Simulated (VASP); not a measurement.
# W17S35Cl (a cell with a defect) in VASP: a series of runs

W17S35Cl (a cell with a defect) is run at these levels: PBE; tasks: single point.

Program: VASP 6.6.1. These are calculated values, not measurements. Logs are shortened: lines on timing, memory, paths and dates and some standing lists are left out, and cuts for length are marked.

### Step 1. The cell of the first run

The cell holds a defect, 53 atoms: a = 9.381 Å, b = 9.381 Å, c = 12.165 Å, α = 90.00°, β = 90.00°, γ = 120.00°.

### Step 2. Single point, PBE

File INCAR:

```
PREC = Accurate
ENCUT = 400
EDIFF = 1E-6
ISMEAR = 0
SIGMA = 0.01
LREAL = Auto
LASPH = T
NELM = 120
ALGO = Normal
ISIF = 2
LWAVE = F
LCHARG = T
GGA = PE
LELF = T
LVHAR = T
NBANDS = 260
NELECT = 458.0
GGA_COMPAT = F
```

File KPOINTS:

```
Automatic mesh
0
Gamma
  1 1 1
  0.25 0.25 0.25
```

File POSCAR:

```
W17S35Cl
1.0
    9.3812494600     -0.0000000900      0.0000000000
   -4.6906246600      8.1244004000      0.0000000000
    0.0000000000      0.0000000000     12.1647637100
W S Cl
17 35 1
Direct
    0.1111111100      0.2222222200      0.2500000000
    0.2222222200      0.1111111100      0.7500000000
    0.1111111100      0.5555555600      0.2500000000
    0.2222222200      0.4444444400      0.7500000000
    0.1111111100      0.8888888900      0.2500000000
    0.2222222200      0.7777777800      0.7500000000
    0.4444444400      0.2222222200      0.2500000000
    0.5555555600      0.1111111100      0.7500000000
    0.4444444400      0.5555555600      0.2500000000
    0.4444444400      0.8888888900      0.2500000000
    0.5555555600      0.7777777800      0.7500000000
    0.7777777800      0.2222222200      0.2500000000
    0.8888888900      0.1111111100      0.7500000000
    0.7777777800      0.5555555600      0.2500000000
    0.8888888900      0.4444444400      0.7500000000
    0.7777777800      0.8888888900      0.2500000000
    0.8888888900      0.7777777800      0.7500000000
    0.1111111100      0.2222222200      0.6215924400
    0.2222222200      0.1111111100      0.1215924400
    0.1111111100      0.2222222200      0.8784075600
    0.2222222200      0.1111111100      0.3784075600
    0.1111111100      0.5555555600      0.6215924400
    0.2222222200      0.4444444400      0.1215924400
    0.1111111100      0.5555555600      0.8784075600
    0.2222222200      0.4444444400      0.3784075600
    0.1111111100      0.8888888900      0.6215924400
    0.2222222200      0.7777777800      0.1215924400
    0.1111111100      0.8888888900      0.8784075600
    0.2222222200      0.7777777800      0.3784075600
    0.5555555600      0.1111111100      0.1215924400
    0.4444444400      0.2222222200      0.8784075600
    0.5555555600      0.1111111100      0.3784075600
    0.4444444400      0.5555555600      0.6215924400
    0.5555555600      0.4444444400      0.1215924400
    0.4444444400      0.5555555600      0.8784075600
    0.5555555600      0.4444444400      0.3784075600
    0.4444444400      0.8888888900      0.6215924400
    0.5555555600      0.7777777800      0.1215924400
    0.4444444400      0.8888888900      0.8784075600
    0.5555555600      0.7777777800      0.3784075600
    0.7777777800      0.2222222200      0.6215924400
    0.8888888900      0.1111111100      0.1215924400
    0.7777777800      0.2222222200      0.8784075600
    0.8888888900      0.1111111100      0.3784075600
    0.7777777800      0.5555555600      0.6215924400
    0.8888888900      0.4444444400      0.1215924400
    0.7777777800      0.5555555600      0.8784075600
    0.8888888900      0.4444444400      0.3784075600
    0.7777777800      0.8888888900      0.6215924400
    0.8888888900      0.7777777800      0.1215924400
    0.7777777800      0.8888888900      0.8784075600
    0.8888888900      0.7777777800      0.3784075600
    0.4444444400      0.2222222200      0.6215924400
```

Potentials or basis: VASP PAW PBE potentials, release 64 (W_sv, S, Cl).

The run is started by

```sh
> cat potpaw_PBE.64/W_sv/POTCAR potpaw_PBE.64/S/POTCAR potpaw_PBE.64/Cl/POTCAR > POTCAR
> mpirun -np 1 vasp_std > vasp.out
```

OUTCAR:

```text
PREC = Accurate
   ENCUT = 400
   EDIFF = 1E-6
   ISMEAR = 0
   LREAL = Auto
   LASPH = T
   NELM = 120
   ISIF = 2
   GGA = PE
   NELECT = 458.0

 ion  position               nearest neighbor table
   1  0.111  0.222  0.250-  42 2.39  44 2.39  23 2.39  25 2.39  19 2.39  21 2.39  16 3.13   7 3.13
                            12 3.13   5 3.13   9 3.13   3 3.13
   2  0.222  0.111  0.750-  31 2.39  53 2.39  26 2.39  28 2.39  18 2.39  20 2.39  17 3.13  13 3.13
                             4 3.13   6 3.13   8 3.13
   3  0.111  0.556  0.250-  46 2.39  48 2.39  27 2.39  29 2.39  23 2.39  25 2.39  10 3.13   9 3.13
                            14 3.13   5 3.13  12 3.13   1 3.13
   4  0.222  0.444  0.750-  33 2.39  35 2.39  18 2.39  20 2.39  22 2.39  24 2.39  13 3.13  15 3.13
                             2 3.13  11 3.13   6 3.13
   5  0.111  0.889  0.250-  50 2.39  52 2.39  19 2.39  21 2.39  27 2.39  29 2.39   7 3.13  14 3.13
                            10 3.13  16 3.13   3 3.13   1 3.13
   6  0.222  0.778  0.750-  37 2.39  39 2.39  22 2.39  24 2.39  26 2.39  28 2.39  17 3.13   2 3.13
                             8 3.13  15 3.13  11 3.13   4 3.13
   7  0.444  0.222  0.250-  19 2.39  21 2.39  34 2.39  36 2.39  30 2.39  32 2.39   5 3.13   1 3.13
                            10 3.13  14 3.13  12 3.13   9 3.13
   8  0.556  0.111  0.750-  41 2.39  43 2.39  37 2.39  39 2.39  31 2.39  53 2.39  15 3.13  13 3.13
                            11 3.13   6 3.13   2 3.13
   9  0.444  0.556  0.250-  23 2.39  25 2.39  38 2.39  40 2.39  34 2.39  36 2.39   3 3.13  10 3.13
[... 39 lines left out ...]
  40  0.556  0.778  0.378-  16 2.39   9 2.39  10 2.39
  41  0.778  0.222  0.622-   8 2.39  15 2.39  13 2.39
  42  0.889  0.111  0.122-   1 2.39  16 2.39  12 2.39
  43  0.778  0.222  0.878-   8 2.39  15 2.39  13 2.39
  44  0.889  0.111  0.378-   1 2.39  16 2.39  12 2.39
  45  0.778  0.556  0.622-  17 2.39  15 2.39
  46  0.889  0.444  0.122-   3 2.39  12 2.39  14 2.39
  47  0.778  0.556  0.878-  17 2.39  15 2.39
  48  0.889  0.444  0.378-   3 2.39  12 2.39  14 2.39
  49  0.778  0.889  0.622-  11 2.39  13 2.39  17 2.39
  50  0.889  0.778  0.122-   5 2.39  14 2.39  16 2.39
  51  0.778  0.889  0.878-  11 2.39  13 2.39  17 2.39
  52  0.889  0.778  0.378-   5 2.39  14 2.39  16 2.39
  53  0.444  0.222  0.622-   2 2.39   8 2.39

  LATTYP: Found a hexagonal cell.
 ALAT       =     9.3812494600
 C/A-ratio  =     1.2967103968

  Lattice vectors:

 A1 = (   9.3812494600,  -0.0000000900,   0.0000000000)
 A2 = (  -4.6906246600,   8.1244004000,   0.0000000000)
 A3 = (   0.0000000000,   0.0000000000,  12.1647637100)

Analysis of symmetry for initial positions (statically):
=====================================================================
 Subroutine PRICEL returns:
 Original cell was already a primitive cell.

 Routine SETGRP: Setting up the symmetry group for a
[... 213 lines left out ...]
   NELECT =     458.0000    total number of electrons
   NUPDOWN=      -1.0000    fix difference up-down
   EMIN   =  10.00;   EMAX   =-10.00  energy-range for DOS
   EFERMI =   0.00;   METHOD = LEGACY
   ISMEAR =     0;   SIGMA  =   0.01  broadening in eV -4-tet -1-fermi 0-gaus
   EFERMI_NEDOS =   21; number of points for ismear=-14 and -15
   IALGO  =     38    algorithm
   IMIX   =      4    mixing-type and parameters
     AMIX     =   0.40;   BMIX     =  1.00
     AMIX_MAG =   1.60;   BMIX_MAG =  1.00
  volume/ion in A,a.u.               =      17.49       118.05
  Fermi-wavevector in a.u.,A,eV,Ry     =   1.294131  2.445552 22.786683  1.674774
  Thomas-Fermi vector in A             =   2.425733
   LORBIT       =      0    0 simple, 1 ext, 2 COOP (PROOUT), +10 PAW based schemes
   GGA     = PE    functional components
   LHFCALC =     F    Hartree Fock is set to
   AEXX    =    0.0000 exact exchange contribution
   IVDW    =     0    specifies the selected vdW correction
   LEPSILON=     F    determine dielectric tensor
   LRPA    =     F    only Hartree local field effects (RPA)
 non-spin polarized calculation
 Gauss-broadening in eV      SIGMA  =   0.01
  energy-cutoff  :      400.00
  volume of cell :      927.16
 maximum number of plane-waves:     16845
 NGX is ok and might be reduce to    64

 number of electron     457.9999913 magnetization

 Free energy of the ion-electron system (eV)
  ---------------------------------------------------
  ext. energy  EPLUGINS =         0.00000000
  ---------------------------------------------------
  free energy    TOTEN  =      -379.62959132 eV

  energy without entropy =     -379.62959132  energy(sigma->0) =     -379.62959132

 E-fermi :   8.2712     XC(G=0): -11.0526

 val. band max:        8.1205339697   @ k =   0.5000   0.2500   0.2500
 cond. band min:       8.3360263052   @ k =   0.5000   0.2500   0.2500
 fundamental gap:      0.2154923355
 Fermi energy:         8.2712043009

 k-point     1 :       0.2500    0.2500    0.2500
  band No.  band energies     occupation
      1     -67.5007      2.00000
      2     -67.4952      2.00000
      3     -67.4915      2.00000
      4     -67.4869      2.00000
      5     -67.4828      2.00000
      6     -67.4816      2.00000
[... 721 lines left out ...]
    240       9.2951      0.00000
    241       9.3325      0.00000
 [bands above 241 left out]

------------------------ aborting loop because EDIFF is reached ----------------------------------------

  FORCE on cell =-STRESS in cart. coord.  units (eV):
  Direction    XX          YY          ZZ          XY          YZ          ZX
  --------------------------------------------------------------------------------------
  -------------------------------------------------------------------------------------
  Total       87.1997508     82.1857500     79.8518866     -0.0000001     -0.0492109     -0.0000000
  in kB      150.6850435    142.0206272    137.9876076     -0.0000002     -0.0850387     -0.0000000
  external PRESSURE =     143.5644261 kB  Pullay stress =       0.0000000 kB

 VOLUME and BASIS-vectors are now :
 -----------------------------------------------------------------------------
  energy-cutoff  :      400.00
  volume of cell :      927.16
      direct lattice vectors                 reciprocal lattice vectors
     9.381249460 -0.000000090  0.000000000     0.106595610  0.061543003  0.000000000
    -4.690624660  8.124400400  0.000000000     0.000000001  0.123086007  0.000000000
     0.000000000  0.000000000 12.164763710     0.000000000  0.000000000  0.082204638

 POSITION                                       TOTAL-FORCE (eV/Angst)
 -----------------------------------------------------------------------------------
      0.00000      1.80542      3.04119        -0.006156      0.011920      0.046379
      1.56354      0.90271      9.12357         0.024009     -0.248065      0.854789
     -1.56354      4.51356      3.04119        -0.000000     -0.087453      0.018581
      0.00000      3.61084      9.12357         0.406991      0.698045      0.015094
     -3.12708      7.22169      3.04119        -0.058571      0.027319      0.014125
     -1.56354      6.31898      9.12357         0.000000      0.144644     -0.004556
[... 45 lines left out ...]
      4.69062      6.31898      4.60324         0.019287     -0.049879      0.753400
      3.12708      1.80542      7.56153         0.000000      0.207693     -0.541300
 -----------------------------------------------------------------------------------
    total drift:                               -0.001047      0.000524      0.000293

  FREE ENERGIE OF THE ION-ELECTRON SYSTEM (eV)
  ---------------------------------------------------
  free  energy   TOTEN  =      -379.6295913232 eV

  energy  without entropy=     -379.6295913232  energy(sigma->0) =     -379.62959132
```

Run time: 17 min. Hardware: 1 thread of Intel Xeon Platinum 8375C at 2.90GHz (Ice Lake), shared host; peak memory 0.87 GiB.

Results:

* Free energy: -379.6296 eV
* Largest force: 1.039 eV/Å

Forces on the atoms (eV/Å):
```
W   -0.006  0.012  0.046
W    0.024 -0.248  0.855
W    0.000 -0.087  0.019
W    0.407  0.698  0.015
W   -0.059  0.027  0.014
W    0.000  0.145 -0.005
W    0.000 -0.028 -0.031
W   -0.024 -0.248  0.855
W   -0.041  0.032  0.007
W    0.059  0.027  0.014
W   -0.696 -0.770 -0.040
W    0.006  0.012  0.046
W    0.000 -0.032 -0.087
W    0.041  0.032  0.007
W   -0.407  0.698  0.015
W    0.000  0.002  0.014
W    0.696 -0.770 -0.040
S    0.080  0.066 -0.557
S    0.053  0.003 -0.742
S    0.239 -0.044  0.471
S   -0.016 -0.012  0.650
S    0.000 -0.124 -0.501
S    0.034  0.043 -0.754
S    0.000 -0.079  0.427
S    0.030  0.036  0.740
S   -0.062  0.009 -0.484
S    0.000  0.000 -0.770
S   -0.073  0.173  0.378
S    0.000 -0.005  0.754
S   -0.053  0.003 -0.742
S    0.000 -0.170 -0.478
S    0.016 -0.012  0.650
S   -0.221  0.123  0.371
S    0.000 -0.001 -0.714
S   -0.220  0.204 -0.330
S    0.000  0.036  0.687
S    0.062  0.009 -0.484
S   -0.021 -0.051 -0.758
S    0.073  0.173  0.378
S   -0.019 -0.050  0.753
S   -0.080  0.066 -0.557
S    0.000 -0.003 -0.696
S   -0.239 -0.044  0.471
S    0.000  0.000  0.682
S    0.221  0.123  0.371
S   -0.034  0.043 -0.754
S    0.220  0.204 -0.330
S   -0.030  0.036  0.740
S    0.000 -0.172 -0.553
S    0.021 -0.051 -0.758
S    0.000 -0.189  0.520
S    0.019 -0.050  0.753
Cl   0.000  0.208 -0.541
```

Levels at points of the mesh, in eV from the Fermi level:
```csv
k point,band 227,band 228,band 229,band 230,band 231,band 232
"(0.25, 0.25, 0.25)",-0.53,-0.25,-0.17,0.07,0.39,0.43
```

Caveat: the cell carries a net charge on a neutralising background, which shifts energy and pressure; the cell is charged against a uniform background, so pressure and absolute levels hang on convention; spin-orbit coupling is left out, which moves the levels of the heavy elements.

### Step 3. Single point, PBE

File INCAR:

```
ALGO = Normal
EDIFF = 1E-6
ENCUT = 400
GGA = PE
GGA_COMPAT = False
ISIF = 2
ISMEAR = 0
LASPH = True
LCHARG = True
LELF = True
LREAL = Auto
LVHAR = True
LWAVE = False
NBANDS = 260
NELECT = 456.0
NELM = 120
PREC = Accurate
SIGMA = 0.01
```

KPOINTS is that of step 2.

POSCAR is that of step 2.

Potentials or basis: VASP PAW PBE potentials, release 64 (W_sv, S, Cl).

The run is started by

```sh
> cat potpaw_PBE.64/W_sv/POTCAR potpaw_PBE.64/S/POTCAR potpaw_PBE.64/Cl/POTCAR > POTCAR
> mpirun -np 1 vasp_std > vasp.out
```

Wall time 17 min (1 thread of Intel Xeon Platinum 8375C at 2.90GHz (Ice Lake), shared host); peak memory 0.88 GiB.

The run converged. Its results:

| Property | Result |
| --- | --- |
| Free energy | -395.4332 eV |
| Largest force | 1.472 eV/Å |

Forces in eV/Å, atoms in the order of the input:
```
W   -0.005  0.014  0.018
W    0.192 -0.226  0.822
W    0.000 -0.043  0.011
W    0.831  1.214 -0.054
W   -0.024  0.004  0.008
W    0.000 -0.051  0.004
W    0.000  0.010 -0.026
W   -0.192 -0.226  0.822
W   -0.015  0.005  0.008
W    0.024  0.004  0.008
W   -0.203 -0.758  0.047
W    0.005  0.014  0.018
W    0.000 -0.022 -0.095
W    0.015  0.005  0.008
W   -0.831  1.214 -0.054
W    0.000  0.001  0.006
W    0.203 -0.758  0.047
S    0.094 -0.023 -0.541
S    0.017  0.006 -0.626
S    0.236 -0.125  0.492
S   -0.013 -0.003  0.585
S    0.000 -0.062 -0.563
S    0.017  0.020 -0.648
S    0.000 -0.058  0.571
S    0.017  0.013  0.635
S    0.019  0.031 -0.542
S    0.000 -0.008 -0.628
S    0.015  0.195  0.375
S    0.000 -0.006  0.620
S   -0.017  0.006 -0.626
S    0.000 -0.103 -0.505
S    0.013 -0.003  0.585
S   -0.228 -0.113  0.313
S    0.000  0.004 -0.625
S   -0.195  0.000 -0.261
S    0.000  0.017  0.611
S   -0.019  0.031 -0.542
S   -0.004 -0.029 -0.643
S   -0.015  0.195  0.375
S   -0.002 -0.020  0.636
S   -0.094 -0.023 -0.541
S    0.000 -0.004 -0.604
S   -0.236 -0.125  0.492
S    0.000 -0.002  0.603
S    0.228 -0.113  0.313
S   -0.017  0.020 -0.648
S    0.195  0.000 -0.261
S   -0.017  0.013  0.635
S    0.000 -0.097 -0.551
S    0.004 -0.029 -0.643
S    0.000 -0.073  0.595
S    0.002 -0.020  0.636
Cl   0.000  0.086 -0.672
```

Levels at points of the mesh, in eV from the Fermi level:
| k point | band 226 | band 227 | band 228 | band 229 | band 230 | band 231 |
| --- | --- | --- | --- | --- | --- | --- |
| (0.25, 0.25, 0.25) | -0.84 | -0.28 | -0.02 | 0.02 | 0.34 | 1.19 |

Caveat: the cell carries a net charge on a neutralising background, which shifts energy and pressure; the cell is charged against a uniform background, so pressure and absolute levels hang on convention; spin-orbit coupling is left out, which moves the levels of the heavy elements.
